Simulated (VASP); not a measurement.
# Ce (Fm-3m) in VASP: notebook

Ce is run at these levels: LDA; tasks: single point.

All numbers are computed with VASP 6.6.1; they aren't measurements. Logs are shortened: lines on timing, memory, paths and dates and some standing lists are left out, and cuts for length are marked.

## 1. The cell of the first run

It takes space group Fm-3m (No. 225, cubic). Conventional cell: a = 4.791 Å, b = 4.791 Å, c = 4.791 Å, α = 90.00°, β = 90.00°, γ = 90.00°. Within 4.5 Å of Ce (site symmetry m-3m) lie 12 Ce at 3.39 Å.

## 2. Single point, LDA, collinear spin, ferromagnetic start (27.50 Å³/atom)

INCAR reads:

```
SYSTEM = Ce
ALGO = Normal
EDIFF = 1E-6
ENCUT = 500
GGA = CA
GGA_COMPAT = .FALSE.
ISIF = 2
ISMEAR = -1
ISPIN = 2
LASPH = .TRUE.
LCHARG = .TRUE.
LELF = .TRUE.
LMAXMIX = 6
LORBIT = 11
LREAL = .FALSE.
LVHAR = .TRUE.
LWAVE = .FALSE.
MAGMOM = 1
NBANDS = 16
NELM = 200
PREC = Accurate
SIGMA = 0.1
```

KPOINTS reads:

```
k-points
0
G
  10 10 10
  0 0 0
```

POSCAR reads:

```
Ce
1.0
    0.0000000000      2.3956168288      2.3956168288
    2.3956168288      0.0000000000      2.3956168288
    2.3956168288      2.3956168288      0.0000000000
Ce
1
Direct
    0.0000000000      0.0000000000      0.0000000000
```

Potentials or basis: VASP PAW LDA potentials, release 64 (Ce).

Command:

```console
$ cat potpaw_LDA.64/Ce/POTCAR > POTCAR
$ mpirun -np 1 vasp_std > vasp.out
```

OUTCAR:

```text
SYSTEM = Ce
   EDIFF = 1E-6
   ENCUT = 500
   GGA = CA
   ISIF = 2
   ISMEAR = -1
   ISPIN = 2
   LASPH = .TRUE.
   LORBIT = 11
   LREAL = .FALSE.
   NELM = 200
   PREC = Accurate

 ion  position               nearest neighbor table
   1  0.000  0.000  0.000-

  LATTYP: Found a face centered cubic cell.
 ALAT       =     4.7912336576

  Lattice vectors:

 A1 = (   0.0000000000,   2.3956168288,   2.3956168288)
 A2 = (   2.3956168288,   0.0000000000,   2.3956168288)
 A3 = (   2.3956168288,   2.3956168288,   0.0000000000)

Analysis of symmetry for initial positions (statically):
=====================================================================
 Subroutine PRICEL returns:
 Original cell was already a primitive cell.

 Routine SETGRP: Setting up the symmetry group for a
 face centered cubic supercell.

 Subroutine GETGRP returns: Found 48 space group operations
 (whereof 48 operations were pure point group operations)
 out of a pool of 48 trial point group operations.

The static configuration has the point symmetry O_h .

Analysis of symmetry for dynamics (positions and initial velocities):
=====================================================================
 Subroutine PRICEL returns:
 Original cell was already a primitive cell.

 Routine SETGRP: Setting up the symmetry group for a
 face centered cubic supercell.

 Subroutine GETGRP returns: Found 48 space group operations
 (whereof 48 operations were pure point group operations)
 out of a pool of 48 trial point group operations.

The dynamic configuration has the point symmetry O_h .

Analysis of structural, dynamic, and magnetic symmetry:
=====================================================================
 Subroutine PRICEL returns:
 Original cell was already a primitive cell.

 Routine SETGRP: Setting up the symmetry group for a
 face centered cubic supercell.

 Subroutine GETGRP returns: Found 48 space group operations
 (whereof 48 operations were pure point group operations)
 out of a pool of 48 trial point group operations.

The overall configuration has the point symmetry O_h .

 Subroutine INISYM returns: Found 48 space group operations
 (whereof 48 operations are pure point group operations),
 and found     1 'primitive' translations

----------------------------------------------------------------------------------------

                                     Primitive cell

  volume of cell :      27.4968

  direct lattice vectors                    reciprocal lattice vectors
     0.000000000  2.395616829  2.395616829    -0.208714513  0.208714513  0.208714513
     2.395616829  0.000000000  2.395616829     0.208714513 -0.208714513  0.208714513
     2.395616829  2.395616829  0.000000000     0.208714513  0.208714513 -0.208714513

  length of vectors
     3.387913810  3.387913810  3.387913810     0.361504141  0.361504141  0.361504141

  position of ions in fractional coordinates (direct lattice)
     0.000000000  0.000000000  0.000000000

  ion indices of the primitive-cell ions
   primitive index   ion index
                 1           1

----------------------------------------------------------------------------------------

 KPOINTS: k-points

Automatic generation of k-mesh.
 Grid dimensions read from file:
 generate k-points for:   10   10   10

 Generating k-lattice:

  Cartesian coordinates                     Fractional coordinates (reciprocal lattice)
    -0.020871451  0.020871451  0.020871451     0.100000000  0.000000000  0.000000000
     0.020871451 -0.020871451  0.020871451     0.000000000  0.100000000  0.000000000
     0.020871451  0.020871451 -0.020871451     0.000000000  0.000000000  0.100000000

  Length of vectors
     0.036150414  0.036150414  0.036150414

  Shift w.r.t. Gamma in fractional coordinates (k-lattice)
     0.000000000  0.000000000  0.000000000

 Subroutine IBZKPT returns following result:
 ===========================================

 Found     47 irreducible k-points:

 Following reciprocal coordinates:
            Coordinates               Weight
  0.000000  0.000000  0.000000      1.000000
  0.100000  0.000000  0.000000      8.000000
  0.200000  0.000000  0.000000      8.000000
  0.300000  0.000000  0.000000      8.000000
  0.400000  0.000000  0.000000      8.000000
  0.500000  0.000000  0.000000      4.000000
[... 16 lines left out ...]
  0.300000  0.300000  0.000000      6.000000
  0.400000  0.300000  0.000000     24.000000
 [... further k-points ...]
   k-points           NKPTS =     47   k-points in BZ     NKDIM =     47   number of bands    NBANDS=     16
   number of dos      NEDOS =    301   number of ions     NIONS =      1
   total plane-waves  NPLWV =  21952
   dimension x,y,z NGX =    28 NGY =   28 NGZ =   28
   dimension x,y,z NGXF=    56 NGYF=   56 NGZF=   56
   ions per type =               1
   NGX,Y,Z   is equivalent  to a cutoff of  13.74, 13.74, 13.74 a.u.
   NGXF,Y,Z  is equivalent  to a cutoff of  27.48, 27.48, 27.48 a.u.
 SYSTEM =  Ce
   PREC   = accura    normal or accurate (medium, high low for compatibility)
   ISTART =      0    job   : 0-new  1-cont  2-samecut
   ICHARG =      2    charge: 1-file 2-atom 10-const
   ISPIN  =      2    spin polarized calculation?
   LNONCOLLINEAR =      F non collinear calculations
   LSORBIT =      F    spin-orbit coupling
   LASPH  =      T    aspherical Exc in radial PAW
   ENCUT  =  500.0 eV  36.75 Ry    6.06 a.u.   6.18  6.18  6.18*2*pi/ulx,y,z
   NELM   =    200;   NELMIN=  2; NELMDL= -5     # of ELM steps
   EDIFF  = 0.1E-05   stopping-criterion for ELM
   LREAL  =      F    real-space projection
   EDIFFG = 0.1E-04   stopping-criterion for IOM
   NSW    =      0    number of steps for IOM
   IBRION =     -1    ionic relax: 0-MD 1-quasi-New 2-CG
   NFREE  =      0    steps in history (QN), initial steepest desc. (CG)
   ISIF   =      2    stress and relaxation
   ISYM   =      2    0-nonsym 1-usesym 2-fastsym
   POTIM  = 0.5000    time-step for ionic-motion
   TEBEG  =    0.0;   TEEND  =   0.0 temperature during run
   PSTRESS=    0.0 pullay stress
   NELECT =      12.0000    total number of electrons
   NUPDOWN=      -1.0000    fix difference up-down
   EMIN   =  10.00;   EMAX   =-10.00  energy-range for DOS
   EFERMI =   0.00;   METHOD = LEGACY
   ISMEAR =    -1;   SIGMA  =   0.10  broadening in eV -4-tet -1-fermi 0-gaus
   EFERMI_NEDOS =   21; number of points for ismear=-14 and -15
   IALGO  =     38    algorithm
   IMIX   =      4    mixing-type and parameters
     AMIX     =   0.40;   BMIX     =  1.00
     AMIX_MAG =   1.60;   BMIX_MAG =  1.00
  volume/ion in A,a.u.               =      27.50       185.56
  Fermi-wavevector in a.u.,A,eV,Ry     =   1.241770  2.346605 20.980091  1.541993
  Thomas-Fermi vector in A             =   2.376154
   LORBIT       =     11    0 simple, 1 ext, 2 COOP (PROOUT), +10 PAW based schemes
   GGA     = CA    functional components
   LHFCALC =     F    Hartree Fock is set to
   AEXX    =    0.0000 exact exchange contribution
   IVDW    =     0    specifies the selected vdW correction
   LEPSILON=     F    determine dielectric tensor
   LRPA    =     F    only Hartree local field effects (RPA)
 spin polarized calculation
  energy-cutoff  :      500.00
  volume of cell :       27.50
 maximum number of plane-waves:       725
 NGX is ok and might be reduce to    28

 number of electron      12.0000000 magnetization       0.0010031

 number of electron      12.0000000 magnetization      -0.0002501

 Free energy of the ion-electron system (eV)
  ---------------------------------------------------
  ext. energy  EPLUGINS =         0.00000000
  ---------------------------------------------------
  free energy    TOTEN  =        -6.83359005 eV

  energy without entropy =       -6.71993275  energy(sigma->0) =       -6.77676140

 E-fermi :   8.6749     XC(G=0): -11.3071

 val. band max:        8.6734171849   @ k =   0.4000   0.0000   0.0000
 cond. band min:       8.7290364145   @ k =   0.3000   0.1000   0.0000
 fundamental gap:      0.0556192296
 Fermi energy:         8.6749459328

 spin component 1

 k-point     1 :       0.0000    0.0000    0.0000
  band No.  band energies     occupation
      1     -25.8138      1.00000
      2      -7.1818      1.00000
      3      -7.1818      1.00000
      4      -7.1818      1.00000
      5       5.7350      1.00000
      6       8.5602      0.75911
[... 8 lines left out ...]
     15      10.4092      0.00000
     16      13.6922      0.00000
[... 419 lines left out ...]
 k-point    24 :       0.4000    0.3000    0.0000
  band No.  band energies     occupation
      1     -25.3156      1.00000
      2      -9.2194      1.00000
      3      -8.0241      1.00000
      4      -7.9228      1.00000
      5       6.8575      1.00000
      6       7.2712      1.00000
[... 8 lines left out ...]
     15      14.1022      0.00000
     16      15.7851      0.00000

 [... further k-points ...]

 spin component 2

 k-point     1 :       0.0000    0.0000    0.0000
  band No.  band energies     occupation
      1     -25.8138      1.00000
      2      -7.1819      1.00000
      3      -7.1819      1.00000
      4      -7.1819      1.00000
      5       5.7350      1.00000
      6       8.5601      0.75926
[... 8 lines left out ...]
     15      10.4092      0.00000
     16      13.6922      0.00000
[... 419 lines left out ...]
 k-point    24 :       0.4000    0.3000    0.0000
  band No.  band energies     occupation
      1     -25.3156      1.00000
      2      -9.2194      1.00000
      3      -8.0242      1.00000
      4      -7.9229      1.00000
      5       6.8574      1.00000
      6       7.2711      1.00000
[... 8 lines left out ...]
     15      14.1022      0.00000
     16      15.7850      0.00000

 [... further k-points ...]

------------------------ aborting loop because EDIFF is reached ----------------------------------------

  FORCE on cell =-STRESS in cart. coord.  units (eV):
  Direction    XX          YY          ZZ          XY          YZ          ZX
  --------------------------------------------------------------------------------------
  -------------------------------------------------------------------------------------
  Total       -1.1259328     -1.1259328     -1.1259328     -0.0000000      0.0000000     -0.0000000
  in kB      -65.6056104    -65.6056104    -65.6056104     -0.0000000      0.0000000     -0.0000000
  external PRESSURE =     -65.6056104 kB  Pullay stress =       0.0000000 kB

 VOLUME and BASIS-vectors are now :
 -----------------------------------------------------------------------------
  energy-cutoff  :      500.00
  volume of cell :       27.50
      direct lattice vectors                 reciprocal lattice vectors
     0.000000000  2.395616829  2.395616829    -0.208714513  0.208714513  0.208714513
     2.395616829  0.000000000  2.395616829     0.208714513 -0.208714513  0.208714513
     2.395616829  2.395616829  0.000000000     0.208714513  0.208714513 -0.208714513

 POSITION                                       TOTAL-FORCE (eV/Angst)
 -----------------------------------------------------------------------------------
      0.00000      0.00000      0.00000         0.000000     -0.000000     -0.000000
 -----------------------------------------------------------------------------------
    total drift:                               -0.000000     -0.000000      0.000000

  FREE ENERGIE OF THE ION-ELECTRON SYSTEM (eV)
  ---------------------------------------------------
  free  energy   TOTEN  =        -6.8335900471 eV

  energy  without entropy=       -6.7199327528  energy(sigma->0) =       -6.77676140

 total charge

# of ion       s       p       d       f       tot
--------------------------------------------------
    1        2.092   5.560   1.182   1.060   9.895

 magnetization (x)

# of ion       s       p       d       f       tot
--------------------------------------------------
    1       -0.000  -0.000  -0.000  -0.000  -0.000
```

It took 58 s on 1 thread of Intel Xeon (Emerald Rapids), shared host; peak memory 0.18 GiB.

What came out:

- Free energy: -6.8336 eV
- Pressure: -6.6 GPa
- Band gap on the k mesh: zero (filled and empty bands overlap)
- Net moment: 0.00 μB per cell
- Valence electrons inside the program's atomic spheres: Ce 9.89

Caveat: the magnetic or orbital state may not be the lowest; the cell stands under tension; the moments typed at the start vanished in this run; spin-orbit coupling is left out, which moves the levels of the heavy elements; semilocal functionals describe open f shells poorly, which spoils levels, moments and volumes.

## 3. Single point, LDA, collinear spin, ferromagnetic start (27.50 Å³/atom)

INCAR reads:

```
SYSTEM = Ce
ALGO = Normal
EDIFF = 1E-6
ENCUT = 500
GGA_COMPAT = .False.
ISIF = 2
ISMEAR = -1
ISPIN = 2
LASPH = .True.
LCHARG = .False.
LMAXMIX = 6
LORBIT = 11
LREAL = .False.
LWAVE = .False.
MAGMOM = 1
NBANDS = 16
NELM = 200
PREC = Accurate
SIGMA = 0.1
```

KPOINTS reads:

```
k-points
0
Gamma
  10 10 10
  0 0 0
```

POSCAR is that of step 2.

Potentials or basis: VASP PAW LDA potentials, release 64 (Ce).

Command:

```console
$ cat potpaw_LDA.64/Ce/POTCAR > POTCAR
$ mpirun -np 1 vasp_std > vasp.out
```

OUTCAR:

```text
SYSTEM = Ce
   EDIFF = 1E-6
   ENCUT = 500
   ISIF = 2
   ISMEAR = -1
   ISPIN = 2
   LASPH = .True.
   LORBIT = 11
   LREAL = .False.
   NELM = 200
   PREC = Accurate

 ion  position               nearest neighbor table
   1  0.000  0.000  0.000-

  LATTYP: Found a face centered cubic cell.
 ALAT       =     4.7912336576

  Lattice vectors:

 A1 = (   0.0000000000,   2.3956168288,   2.3956168288)
 A2 = (   2.3956168288,   0.0000000000,   2.3956168288)
 A3 = (   2.3956168288,   2.3956168288,   0.0000000000)

Analysis of symmetry for initial positions (statically):
[... 1119 lines left out ...]
  -------------------------------------------------------------------------------------
  Total       -1.1259328     -1.1259328     -1.1259328     -0.0000000      0.0000000     -0.0000000
  in kB      -65.6056104    -65.6056104    -65.6056104     -0.0000000      0.0000000     -0.0000000
  external PRESSURE =     -65.6056104 kB  Pullay stress =       0.0000000 kB

 VOLUME and BASIS-vectors are now :
 -----------------------------------------------------------------------------
  energy-cutoff  :      500.00
  volume of cell :       27.50
      direct lattice vectors                 reciprocal lattice vectors
     0.000000000  2.395616829  2.395616829    -0.208714513  0.208714513  0.208714513
     2.395616829  0.000000000  2.395616829     0.208714513 -0.208714513  0.208714513
     2.395616829  2.395616829  0.000000000     0.208714513  0.208714513 -0.208714513

 POSITION                                       TOTAL-FORCE (eV/Angst)
 -----------------------------------------------------------------------------------
      0.00000      0.00000      0.00000         0.000000     -0.000000     -0.000000
 -----------------------------------------------------------------------------------
    total drift:                               -0.000000     -0.000000      0.000000

  FREE ENERGIE OF THE ION-ELECTRON SYSTEM (eV)
  ---------------------------------------------------
  free  energy   TOTEN  =        -6.8335900471 eV

  energy  without entropy=       -6.7199327528  energy(sigma->0) =       -6.77676140

 total charge

# of ion       s       p       d       f       tot
--------------------------------------------------
    1        2.092   5.560   1.182   1.060   9.895

 magnetization (x)

# of ion       s       p       d       f       tot
--------------------------------------------------
    1       -0.000  -0.000  -0.000  -0.000  -0.000
```

stdout:

```text
POSCAR found type information on POSCAR Ce
 POSCAR found :  1 types and       1 ions
 scaLAPACK will be used
 LDA part: xc-table for (Slater(with rela. corr.)+CA(PZ))
 , standard interpolation
 POSCAR, INCAR and KPOINTS ok, starting setup
 FFT: planning ... GRIDC
 FFT: planning ... GRID_SOFT
 FFT: planning ... GRID
 WAVECAR not read
 entering main loop
```

Wall time 65 s (1 thread of Intel Xeon 8481C, shared host); peak memory 0.18 GiB.

Results:

```
Free energy                                           : -6.8336 eV
Pressure                                              : -6.6 GPa
Band gap on the k mesh                                : zero (filled and empty bands overlap)
Net moment                                            : 0.00 μB per cell
Valence electrons inside the program's atomic spheres : Ce 9.89
```

Levels at points of the mesh, in eV from the Fermi level:
Spin up:
| k point | band 4 | band 5 | band 6 | band 7 | band 8 | band 9 |
| --- | --- | --- | --- | --- | --- | --- |
| (0.00, 0.00, 0.00) | -15.86 | -2.94 | -0.11 | 0.41 | 0.41 | 0.41 |
| (0.50, 0.00, 0.00) | -16.19 | -1.98 | -0.05 | 0.45 | 0.45 | 0.76 |
| (0.50, 0.50, 0.00) | -16.81 | -2.68 | -2.03 | 0.50 | 0.59 | 0.59 |
Spin down:
```
           k point  band 4  band 5  band 6  band 7  band 8  band 9
(0.00, 0.00, 0.00)  -15.86   -2.94   -0.11    0.41    0.41    0.41
(0.50, 0.00, 0.00)  -16.19   -1.98   -0.05    0.45    0.45    0.76
(0.50, 0.50, 0.00)  -16.81   -2.68   -2.03    0.50    0.59    0.59
```

Caveat: the magnetic or orbital state may not be the lowest; the cell stands under tension; the moments typed at the start vanished in this run; spin-orbit coupling is left out, which moves the levels of the heavy elements; semilocal functionals describe open f shells poorly, which spoils levels, moments and volumes. The state reached can hang on the start; a lower one may exist.

The gap in the log of VASP goes by the Fermi energy; the results here count the filled bands.